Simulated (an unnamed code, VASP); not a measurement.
## One calculation of TiCo2, two programs

```xyz
6
Lattice="0.0000 3.3520 3.3520 3.3520 0.0000 3.3520 3.3520 3.3520 0.0000" Properties=species:S:1:pos:R:3 pbc="T T T"
Ti    3.3520    3.3520    3.3520
Ti    5.0280    5.0280    5.0280
Co    0.8380    0.8380    0.8380
Co    0.8380    2.5140    2.5140
Co    2.5140    2.5140    0.8380
Co    2.5140    0.8380    2.5140
```

Alike in both runs: task single point; functional PBEsol; k mesh 10 × 10 × 10; occupations fermi-dirac, width 0.3 eV; collinear spin.

|  | VASP | unnamed code |
| --- | --- | --- |
| version | VASP 6.6.1 | unnamed code |
| potentials or method | VASP PAW PBE potentials, release 64 (Ti_sv, Co) | scalar-relativistic, plane waves, PAW |
| plane-wave cutoff (eV) | 520 | 420 |
| valence electrons in the cell | 60 | 92 |

The unnamed code gave:

* gap on the k mesh at the Fermi level (eV): none
* pressure (GPa): -9.9
* net moment per atom (μB): 0.00

**Question.** Which values does VASP return?

**Answer.** gap on the k mesh at the Fermi level (eV): none; pressure (GPa): -10.3; net moment per atom (μB): 0.00.

VASP's potentials were made for PBE, not for PBEsol. A gap of «none» marks a metal or a gap that the smearing closes. VASP's potentials hold 60 valence electrons a cell and the unnamed code's 92, so a difference there can come from the potentials and not from the codes. The unnamed code's warnings: seeded moment not kept.

How long it took:

- unnamed code: 173 s of wall time on 1 thread of an Intel Xeon Platinum 8375C (Ice Lake), started by `dft run input.yaml --threads 1 --pin off --max-ram 2560MiB --backend cpu --events-out ev --progress --plain --runs-dir out`.

Each run was timed once on a host shared with other jobs, which can slow it. A run may also have computed things that aren't shown. The unnamed code was a development build. These times show the scale of the cost.
